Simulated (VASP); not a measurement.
Crystal: BaTiO3.

```
Ba Ti O
1.0
     3.98550    0.00000    0.00000
     0.00000    2.83690    2.84515
     0.00000   -2.83690    2.84515
Ba Ti O
1 1 3
Direct
  0.00000 0.00000 0.00000
  0.50000 0.51240 0.51240
  0.50000 0.99184 0.50524
  0.50000 0.50524 0.99184
  0.00000 0.48740 0.48740
```

Base run:

| Quantity | Value |
| --- | --- |
| Program | VASP 6.6.1 |
| Functional | RPBE |
| Potentials or basis | VASP PAW PBE potentials, release 64 (Ba_sv, Ti_sv, O) |
| Cutoff | 520 eV |
| k mesh | 7 × 7 × 7 |
| Occupations | fermi-dirac, width 0.05 eV |
| Spin | no spin polarisation |

Its results: band gap on the k mesh 1.96 eV (least direct gap 2.10 eV); pressure 8.4 GPa; largest force 0.261 eV/Å.

The run is repeated on the same cell with these changes: functional from RPBE to r2SCAN; hubbard terms from none to Ti d U = 5.0 eV. What comes out?

Band gap on the k mesh 2.98 eV (least direct gap 3.17 eV); pressure 5.2 GPa; largest force 0.676 eV/Å.

Several settings changed at once.

Caveats: the cell stands under pressure; the PAW data sets were made with another functional, which shifts forces and pressure a little; spin-orbit coupling is left out, which moves the levels of the heavy elements.

A k mesh can miss the band edges.

Wall time of the runs with 5 atoms in the input: RPBE single point, 56 s; r2SCAN+U single point, 3.5 min. They ran on one MPI rank of AMD EPYC 9R45 (Zen 5). Launch command: `mpirun -np 1 vasp_std > vasp.out`. This isn't a like-for-like benchmark. The hosts were shared, so the times are rough.
